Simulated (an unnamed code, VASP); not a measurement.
## Two plane-wave programs on Au

```
Au
1.0
     2.91817    0.00000    0.00000
    -1.45909    2.52721    0.00000
     0.00000    0.00000    9.52182
Au
4
Direct
  0.00000 0.00000 0.00000
  0.33333 0.66667 0.25000
  0.00000 0.00000 0.50000
  0.66667 0.33333 0.75000
```

Alike in both runs: functional r2SCAN; k mesh 12 × 12 × 4; occupations gaussian, width 0.1 eV; no spin polarisation.

The unnamed code relaxed the structure, and its values are those at the end. VASP's run is a single point on that final structure, the one shown.

|  | VASP | unnamed code |
| --- | --- | --- |
| version | VASP 6.6.1 | unnamed code |
| potentials or method | VASP PAW PBE potentials, release 64 (Au) | scalar-relativistic, plane waves, PAW |
| plane-wave cutoff (eV) | 520 | 500 |
| valence electrons in the cell | 44 | 76 |

The unnamed code gave:

- gap on the k mesh at the Fermi level (eV): none
- pressure (GPa): 0.2

Q: Estimate VASP's values.

A: gap on the k mesh at the Fermi level (eV): none; pressure (GPa): 0.4.

VASP's potentials were made for PBE, not for r2SCAN. A gap of «none» marks a metal or a gap that the smearing closes. VASP's potentials hold 44 valence electrons a cell and the unnamed code's 76, so a difference there can come from the potentials and not from the codes.

Neither program's run includes spin-orbit coupling.

Cost of the runs:

- unnamed code: 204 s of wall time on 1 thread of an Intel Xeon at 2.5 GHz (Skylake/Cascade Lake), started by `dft run input.yaml --threads 1 --pin off --max-ram 2560MiB --backend cpu --events-out ev --progress --plain --runs-dir out`.

Each run was timed once on a host shared with other jobs, which can slow it. The unnamed code's time covers its whole relaxation, of 7 steps. The unnamed code was a development build.
